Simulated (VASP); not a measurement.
# Ba3Mg2 (Pm-3m) in VASP: relaxation of cell and atoms with PBE

Aim: the relaxation of cell and atoms of Ba3Mg2 with PBE.

Program: VASP 6.6.1. These are calculated values, not measurements. Logs are shortened: lines on timing, memory, paths and dates and some standing lists are left out, and cuts for length are marked.

## 1. The cell of the first run

Symmetry: Pm-3m, No. 221, cubic system. The conventional cell has a = 5.261 Å, b = 5.261 Å, c = 5.261 Å, α = 90.00°, β = 90.00°, γ = 90.00°. Within 3.5 Å of Ba (site symmetry 4/mmm) lie 2 Mg at 2.63 Å. Within 4.9 Å of Mg (site symmetry m-3m) lie 12 Ba at 3.72 Å and 8 Mg at 4.56 Å. Mg (site symmetry m-3m) has 6 Ba at 2.63 Å within 3.5 Å.

The cell was generated, and may not be a known phase.

## 2. Relaxation of cell and atoms, PBE

INCAR reads:

```
ALGO = Normal
EDIFF = 1E-7
EDIFFG = -0.08
ENCUT = 600
GGA = PE
GGA_COMPAT = False
IBRION = 2
ISIF = 3
ISMEAR = 0
LASPH = True
LCHARG = False
LREAL = False
LWAVE = False
NELM = 120
NELMIN = 4
NSW = 36
PREC = Accurate
SIGMA = 0.2
```

KPOINTS reads:

```
k-points
0
Gamma
  3 3 3
```

POSCAR reads:

```
Ba3Mg2
1.0
    5.2612796200      0.0000000000      0.0000000000
    0.0000000000      5.2612796200      0.0000000000
    0.0000000000      0.0000000000      5.2612796200
Ba Mg
3 2
Direct
    0.5000000000      0.0000000000      0.0000000000
    0.0000000000      0.5000000000      0.0000000000
    0.0000000000      0.0000000000      0.5000000000
    0.5000000000      0.5000000000      0.5000000000
    0.0000000000      0.0000000000      0.0000000000
```

Potentials or basis: VASP PAW PBE potentials, release 64 (Ba_sv, Mg).

Command:

```bash
$ cat potpaw_PBE.64/Ba_sv/POTCAR potpaw_PBE.64/Mg/POTCAR > POTCAR
$ mpirun -np 1 vasp_std > vasp.out
```

OUTCAR:

```text
EDIFF = 1E-7
   EDIFFG = -0.08
   ENCUT = 600
   GGA = PE
   IBRION = 2
   ISIF = 3
   ISMEAR = 0
   LASPH = True
   LREAL = False
   NELM = 120
   NELMIN = 4
   NSW = 36
   PREC = Accurate

 ion  position               nearest neighbor table
   1  0.500  0.000  0.000-   5 2.63   5 2.63   4 3.72   2 3.72   3 3.72   4 3.72   2 3.72   4 3.72
                             4 3.72   2 3.72   3 3.72   3 3.72   3 3.72   2 3.72
   2  0.000  0.500  0.000-   5 2.63   5 2.63   4 3.72   1 3.72   3 3.72   4 3.72   1 3.72   3 3.72
                             3 3.72   3 3.72   1 3.72   4 3.72   4 3.72   1 3.72
   3  0.000  0.000  0.500-   5 2.63   5 2.63   4 3.72   1 3.72   1 3.72   2 3.72   2 3.72   2 3.72
                             4 3.72   2 3.72   1 3.72   4 3.72   1 3.72   4 3.72
   4  0.500  0.500  0.500-   1 3.72   2 3.72   3 3.72   1 3.72   2 3.72   1 3.72   3 3.72   1 3.72
                             2 3.72   3 3.72   2 3.72   3 3.72
   5  0.000  0.000  0.000-   1 2.63   2 2.63   3 2.63   3 2.63   2 2.63   1 2.63

  LATTYP: Found a simple cubic cell.
 ALAT       =     5.2612796200

  Lattice vectors:

 A1 = (   5.2612796200,   0.0000000000,   0.0000000000)
 A2 = (   0.0000000000,   5.2612796200,   0.0000000000)
 A3 = (   0.0000000000,   0.0000000000,   5.2612796200)

Analysis of symmetry for initial positions (statically):
=====================================================================
 Subroutine PRICEL returns:
 Original cell was already a primitive cell.

 Routine SETGRP: Setting up the symmetry group for a
 simple cubic supercell.

 Subroutine GETGRP returns: Found 48 space group operations
 (whereof 48 operations were pure point group operations)
 out of a pool of 48 trial point group operations.

The static configuration has the point symmetry O_h .

Analysis of symmetry for dynamics (positions and initial velocities):
=====================================================================
 Subroutine PRICEL returns:
 Original cell was already a primitive cell.

 Routine SETGRP: Setting up the symmetry group for a
 simple cubic supercell.

 Subroutine GETGRP returns: Found 48 space group operations
 (whereof 48 operations were pure point group operations)
 out of a pool of 48 trial point group operations.

The dynamic configuration has the point symmetry O_h .

 Subroutine INISYM returns: Found 48 space group operations
 (whereof 48 operations are pure point group operations),
 and found     1 'primitive' translations

----------------------------------------------------------------------------------------

                                     Primitive cell

  volume of cell :     145.6378

  direct lattice vectors                    reciprocal lattice vectors
     5.261279620  0.000000000  0.000000000     0.190067830  0.000000000  0.000000000
     0.000000000  5.261279620  0.000000000     0.000000000  0.190067830  0.000000000
     0.000000000  0.000000000  5.261279620     0.000000000  0.000000000  0.190067830

  length of vectors
     5.261279620  5.261279620  5.261279620     0.190067830  0.190067830  0.190067830

[... 60 lines left out ...]
   LNONCOLLINEAR =      F non collinear calculations
   LSORBIT =      F    spin-orbit coupling
   LASPH  =      T    aspherical Exc in radial PAW
   ENCUT  =  600.0 eV  44.10 Ry    6.64 a.u.  10.51 10.51 10.51*2*pi/ulx,y,z
   NELM   =    120;   NELMIN=  4; NELMDL= -5     # of ELM steps
   EDIFF  = 0.1E-06   stopping-criterion for ELM
   LREAL  =      F    real-space projection
   EDIFFG = -.8E-01   stopping-criterion for IOM
   NSW    =     36    number of steps for IOM
   IBRION =      2    ionic relax: 0-MD 1-quasi-New 2-CG
   NFREE  =      1    steps in history (QN), initial steepest desc. (CG)
   ISIF   =      3    stress and relaxation
   ISYM   =      2    0-nonsym 1-usesym 2-fastsym
   POTIM  = 0.5000    time-step for ionic-motion
   TEBEG  =    0.0;   TEEND  =   0.0 temperature during run
   PSTRESS=    0.0 pullay stress
   NELECT =      34.0000    total number of electrons
   NUPDOWN=      -1.0000    fix difference up-down
   EMIN   =  10.00;   EMAX   =-10.00  energy-range for DOS
   EFERMI =   0.00;   METHOD = LEGACY
   ISMEAR =     0;   SIGMA  =   0.20  broadening in eV -4-tet -1-fermi 0-gaus
   EFERMI_NEDOS =   21; number of points for ismear=-14 and -15
   IALGO  =     38    algorithm
   IMIX   =      4    mixing-type and parameters
     AMIX     =   0.40;   BMIX     =  1.00
     AMIX_MAG =   1.60;   BMIX_MAG =  1.00
  volume/ion in A,a.u.               =      29.13       196.56
  Fermi-wavevector in a.u.,A,eV,Ry     =   1.008037  1.904913 13.825401  1.016138
  Thomas-Fermi vector in A             =   2.140879
   LORBIT       =      0    0 simple, 1 ext, 2 COOP (PROOUT), +10 PAW based schemes
   GGA     = PE    functional components
   LHFCALC =     F    Hartree Fock is set to
   AEXX    =    0.0000 exact exchange contribution
   IVDW    =     0    specifies the selected vdW correction
   LEPSILON=     F    determine dielectric tensor
   LRPA    =     F    only Hartree local field effects (RPA)
 conjugate gradient relaxation of ions
 non-spin polarized calculation
 Gauss-broadening in eV      SIGMA  =   0.20
  energy-cutoff  :      600.00
  volume of cell :      145.64
 maximum number of plane-waves:      4945
 NGX is ok and might be reduce to    42

--------------------------------------- Ionic step        1  -------------------------------------------

 number of electron      34.0000000 magnetization

 Free energy of the ion-electron system (eV)
  ---------------------------------------------------
  ext. energy  EPLUGINS =         0.00000000
  ---------------------------------------------------
  free energy    TOTEN  =        -1.36337585 eV

  energy without entropy =       -1.25935818  energy(sigma->0) =       -1.31136701

 E-fermi :   3.6374     XC(G=0):  -9.2693

 val. band max:        3.6106468870   @ k =   0.3333   0.0000   0.0000
 cond. band min:       4.1009545426   @ k =   0.3333   0.3333   0.0000
 fundamental gap:      0.4903076555
 Fermi energy:         3.6374000794

 k-point     1 :       0.0000    0.0000    0.0000
  band No.  band energies     occupation
      1     -24.5124      2.00000
      2     -24.1131      2.00000
      3     -24.1131      2.00000
      4     -10.7229      2.00000
      5     -10.7229      2.00000
      6     -10.7229      2.00000
[... 240 lines left out ...]
--------------------------------------- Ionic step        5  -------------------------------------------

 number of electron      33.9999983 magnetization

 Free energy of the ion-electron system (eV)
  ---------------------------------------------------
  ext. energy  EPLUGINS =         0.00000000
  ---------------------------------------------------
  free energy    TOTEN  =        -7.06813357 eV

  energy without entropy =       -6.80216699  energy(sigma->0) =       -6.93515028

 E-fermi :   0.9795     XC(G=0):  -6.7694

 val. band max:        0.8819147126   @ k =   0.3333   0.3333   0.0000
 cond. band min:       0.9972672633   @ k =   0.3333   0.3333   0.0000
 fundamental gap:      0.1153525507
 Fermi energy:         0.9795265572

 k-point     1 :       0.0000    0.0000    0.0000
  band No.  band energies     occupation
      1     -28.1581      2.00000
      2     -28.1402      2.00000
      3     -28.1402      2.00000
      4     -13.4201      2.00000
      5     -13.4201      2.00000
      6     -13.4201      2.00000
[... 117 lines left out ...]
  FREE ENERGIE OF THE ION-ELECTRON SYSTEM (eV)
  ---------------------------------------------------
  free  energy   TOTEN  =        -7.0681335673 eV

  energy  without entropy=       -6.8021669922  energy(sigma->0) =       -6.93515028

 reached required accuracy - stopping structural energy minimisation
```

OSZICAR:

```text
N       E                     dE             d eps       ncg     rms          rms(c)
DAV:   1     0.269238282361E+03    0.26924E+03   -0.16159E+04   168   0.157E+03
DAV:   2     0.134464975541E+02   -0.25579E+03   -0.25171E+03   244   0.270E+02
DAV:   3    -0.227923929415E+01   -0.15726E+02   -0.15340E+02   219   0.700E+01
[... 69 lines left out ...]
DAV:   9    -0.706813331756E+01    0.19404E-05   -0.84713E-06   217   0.194E-02    0.397E-03
DAV:  10    -0.706813380504E+01   -0.48748E-06   -0.40064E-06   191   0.643E-03    0.210E-03
DAV:  11    -0.706813358041E+01    0.22463E-06   -0.16397E-07   141   0.292E-03    0.657E-04
DAV:  12    -0.706813347279E+01    0.10762E-06   -0.82698E-08   102   0.153E-03    0.215E-04
DAV:  13    -0.706813356729E+01   -0.94496E-07   -0.15571E-08    84   0.553E-04
   5 F= -.70681336E+01 E0= -.69351503E+01  d E =-.570476E+01
```

CONTCAR:

```text
Ba3Mg2
   1.00000000000000
     6.7265025445167828    0.0000000000000000    0.0000000000000000
     0.0000000000000000    6.7265025445167828    0.0000000000000000
    -0.0000000000000000   -0.0000000000000000    6.7265025445167828
  Ba              Mg
     3     2
Direct
     0.5000000000000000    0.0000000000000000    0.0000000000000000
     0.0000000000000000    0.5000000000000000    0.0000000000000000
     0.0000000000000000    0.0000000000000000    0.5000000000000000
     0.5000000000000000    0.5000000000000000    0.5000000000000000
     0.0000000000000000    0.0000000000000000    0.0000000000000000

  0.00000000E+00  0.00000000E+00  0.00000000E+00
  0.00000000E+00  0.00000000E+00  0.00000000E+00
  0.00000000E+00  0.00000000E+00  0.00000000E+00
  0.00000000E+00  0.00000000E+00  0.00000000E+00
  0.00000000E+00  0.00000000E+00  0.00000000E+00
```

Wall time 2 min (1 thread of Intel Xeon 8481C, shared host); peak memory 0.26 GiB.

What came out:

```yaml
Free_energy: -7.0681 eV
Relaxed_volume: 60.87 Å³/atom
Relaxed_cell: a = 6.727 Å, b = 6.727 Å, c = 6.727 Å, α = 90.00°, β = 90.00°, γ = 90.00°
Space_group_after_relaxing_to_0.1_Å: Pm-3m (No. 221)
Energy_gained_by_relaxing: 1141.0 meV/atom
Ionic_steps: 5
Pressure_after_relaxing: -0.2 GPa
Band_gap_on_the_k_mesh: zero (bands 17 and 18 overlap by 0.11 eV)
```

The path:
```
step  energy change (eV)  largest force (eV/Å)  pressure (GPa)  volume (Å³)
   1              0.0000                0.0000           20.29       145.64
   2             -5.2092                0.0000            3.04       238.06
   3             -5.6418                0.0000            0.91       274.77
   4             -5.4511                0.0000           -1.18       359.12
   5             -5.7048                0.0000           -0.15       304.35
```

Final structure:
```
Ba Mg
1.0
     6.72650    0.00000    0.00000
     0.00000    6.72650    0.00000
     0.00000    0.00000    6.72650
Ba Mg
3 2
Direct
  0.50000 0.00000 0.00000
  0.00000 0.50000 0.00000
  0.00000 0.00000 0.50000
  0.50000 0.50000 0.50000
  0.00000 0.00000 0.00000
```

Caveat: the k points lie up to 0.31 Å⁻¹ apart in the final cell; the volume moved by over 15 % at a fixed basis, so the end points are rough; spin-orbit coupling is left out, which moves the levels of the heavy elements.

The gap in the log of VASP goes by the Fermi energy; the results here count the filled bands.